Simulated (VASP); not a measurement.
Wanted: the native input for a VASP 6.6.1 run.

```yaml
Task: single point
Functional: LDA
Potentials_or_basis: VASP PAW LDA potentials, release 64 (Nb_sv, Ru_pv)
Cutoff: 500 eV
k_mesh: 9 × 9 × 6
Occupations: methfessel-paxton, width 0.05 eV
Spin: no spin polarisation
Dipole_correction: no
Further_INCAR_settings: ALGO = Normal; EDIFF = 1e-06; NBANDS = 20
```

The structure of NbRu lies in POSCAR:

```
NbRu
1.0
    2.3289330000     -1.6371250000      0.0000000000
    2.3289330000      1.6371250000      0.0000000000
   -0.0144870000      0.0000000000      4.2370870000
Nb Ru
1 1
Direct
    0.0000000000      0.0000000000      0.0000000000
    0.5000000000      0.5000000000      0.5000000000
```

These files were run (other wordings do the same):

INCAR

```
ALGO = Normal
EDIFF = 1E-6
ENCUT = 500
GGA_COMPAT = False
ISIF = 2
ISMEAR = 1
LASPH = True
LCHARG = False
LREAL = False
LWAVE = False
NBANDS = 20
NELM = 120
PREC = Accurate
SIGMA = 0.05
```

KPOINTS

```
k-points
0
Gamma
  9 9 6
```

Potentials or basis: VASP PAW LDA potentials, release 64 (Nb_sv, Ru_pv).

Run with:

```sh
$ cat potpaw_LDA.64/Nb_sv/POTCAR potpaw_LDA.64/Ru_pv/POTCAR > POTCAR
$ mpirun -np 1 vasp_std > vasp.out
```

Results of the run:

```
Pressure               : -14.6 GPa
Band gap on the k mesh : zero (an odd number of electrons rules out a gap without spin polarisation)
```

Caveat: the cell stands under tension.

Run time: 75 s on 1 thread of Intel(R) Xeon(R) Processor (Emerald Rapids), with other jobs on the host, peak memory 0.2 GiB.
